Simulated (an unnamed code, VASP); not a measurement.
# One calculation of H3CCl, two programs

The input INCAR:

```
PREC = Accurate
ENCUT = 520
EDIFF = 1E-6
ISMEAR = 0
SIGMA = 0.005
LREAL = False
LASPH = True
NELM = 120
ALGO = Normal
ISIF = 2
LWAVE = False
LCHARG = True
GGA = CA
LELF = True
LVHAR = True
NBANDS = 15
GGA_COMPAT = False
NELMDL = -8
```

The input KPOINTS:

```
Automatic mesh
0
Gamma
  1 1 1
```

File POSCAR:

```
H3CCl
1.0
   12.7670747303      0.0000000000      0.0000000000
    0.0000000000     13.2670747303      0.0000000000
    0.0000000000      0.0000000000     13.7670747303
C Cl H
1 1 3
Direct
    0.4997062000      0.5144820300      0.4958349800
    0.5376077000      0.3998786100      0.5547683200
    0.5573829700      0.5725611400      0.5133681500
    0.4222247800      0.5361908900      0.5224470100
    0.4974747500      0.5011174100      0.4174960600
```

Input for the unnamed code:

```yaml
crystal:
  lattice:
    - [12.7670747303, 0.0, 0.0]
    - [0.0, 13.2670747303, 0.0]
    - [0.0, 0.0, 13.7670747303]
  atoms:
    - { symbol: C, position: [0.4997062, 0.51448203, 0.49583498] }
    - { symbol: Cl, position: [0.5376077, 0.39987861, 0.55476832] }
    - { symbol: H, position: [0.55738297, 0.57256114, 0.51336815] }
    - { symbol: H, position: [0.42222478, 0.53619089, 0.52244701] }
    - { symbol: H, position: [0.49747475, 0.50111741, 0.41749606] }
hamiltonian:
  xc: lda
kpoints:
  mp_grid: { grid: [1, 1, 1] }
scf:
  occupations: { method: gaussian, width: 0.005 }
  max_iter: 140
  lower_state_search: "off"
output:
  forces: true
```

Alike in both runs: task single point; functional LDA; k mesh 1 × 1 × 1; occupations gaussian, width 0.005 eV; no spin polarisation.

```csv
,VASP,unnamed code
version,VASP 6.6.1,unnamed code
potentials or method,"VASP PAW LDA potentials, release 64 (C, Cl, H)","scalar-relativistic, plane waves, PAW"
plane-wave cutoff (eV),520,420
valence electrons in the cell,14,14
```

```csv
,VASP,unnamed code,unnamed code less VASP
rms of the force components (eV/Å),0.219,0.187,-0.0321
```

LDA's correlation is that of Perdew and Zunger in VASP and of Perdew and Wang (1992) in the unnamed code. Atom by atom the forces differ by 0.035 eV/Å (rms over components).

Run times:

|  | unnamed code | VASP |
| --- | --- | --- |
| wall time | 2.2 s | not given |
| run on | 2 threads | 1 core |
| processor | AMD EPYC 7R13 (Zen 3) | Intel Xeon 8481C |
| GPUs | 1 NVIDIA H100 GPU | none |
| launch command | not recorded | `mpirun -np 1 vasp_gam > vasp.out` |

Each time is that of a single run on a host shared with other jobs, which can slow it. A time includes anything else that the run computed. The unnamed code was a development build. These times show the scale of the cost.
